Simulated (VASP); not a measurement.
Input of a VASP 6.6.1 run:

The input INCAR:

```
SYSTEM = Lu
ALGO = Normal ; EDIFF = 1E-7
ENCUT = 520 ; GGA = PS
ISIF = 2 ; ISMEAR = -1
LASPH = .True. ; LCHARG = .False.
LREAL = .False. ; LWAVE = .False.
NBANDS = 32 ; NELM = 80
PREC = Accurate ; SIGMA = 0.05
```

KPOINTS

```
k-points
0
Gamma
  5 5 3
  0 0 0
```

Contents of POSCAR:

```
Lu
1.0
    3.5031000000      0.0000000000      0.0000000000
   -1.7515500000      3.0337735920      0.0000000000
    0.0000000000      0.0000000000      5.5509000000
Lu
2
Direct
    0.6666666667      0.3333333333      0.7500000000
    0.3333333333      0.6666666667      0.2500000000
```

Potentials or basis: VASP PAW PBE potentials, release 64 (Lu).

The run is started by

```console
$ cat potpaw_PBE.64/Lu/POTCAR > POTCAR
$ mpirun -np 1 vasp_std > vasp.out
```

**Question.** Estimate the pressure.

**Answer.** -2.7 GPa.

**Question.** Predict the band gap on the k mesh.

**Answer.** Zero (bands 25 and 26 overlap by 1.18 eV).

Stress tensor (GPa, compression positive):
```
-1.96  0.00  0.00
 0.00 -1.96  0.00
 0.00  0.00 -4.06
```

Caveat: the k points lie up to 0.41 Å⁻¹ apart, too coarse for converged energies and pressures of a metal; the PAW data sets were made with another functional, which shifts forces and pressure a little; spin-orbit coupling is left out, which moves the levels of the heavy elements.

Run time: the PBEsol single point behind this (2 atoms in its input) took 26 s of wall time on one MPI rank of Intel Xeon 8481C. The host was shared, so the time is rough.
